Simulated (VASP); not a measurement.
ZnS, 8 atoms in the cell. Symmetry: P6_3mc, No. 186, hexagonal system. Conventional cell: a = 3.767 Å, b = 3.767 Å, c = 12.340 Å, α = 90.00°, β = 90.00°, γ = 120.00°. Zn (site symmetry 3m) has 4 S at 2.31 Å within 3.1 Å. Within 3.1 Å of Zn (site symmetry 3m) lie 4 S at 2.31 Å. Within 3.1 Å of S (site symmetry 3m) lie 4 Zn at 2.31 Å. S (site symmetry 3m) has 4 Zn at 2.31 Å within 3.1 Å. 

- Program: VASP 6.6.1
- Task: single point
- Functional: PBE
- Potentials or basis: VASP PAW PBE potentials, release 64 (Zn, S)
- Cutoff: 520 eV
- k mesh: 12 × 12 × 4
- Occupations: gaussian, width 0.02 eV
- Spin: no spin polarisation
- Dipole correction: no
- Further INCAR settings: ALGO = Normal; EDIFF = 1e-07; NBANDS = 46

Potentials or basis: VASP PAW PBE potentials, release 64 (Zn, S).

Run with:

```sh
$ cat potpaw_PBE.64/Zn/POTCAR potpaw_PBE.64/S/POTCAR > POTCAR
$ mpirun -np 1 vasp_std > vasp.out
```

Hardware: 1 thread of Intel(R) Xeon(R) Platinum 8488C (Sapphire Rapids) (shared host).

Task: How long does it take, and how much memory?

Result: Run time: 15 min on 1 thread of Intel(R) Xeon(R) Platinum 8488C (Sapphire Rapids), with other jobs on the host, peak memory 0.43 GiB. Counts: scf iterations 19, k points 57.
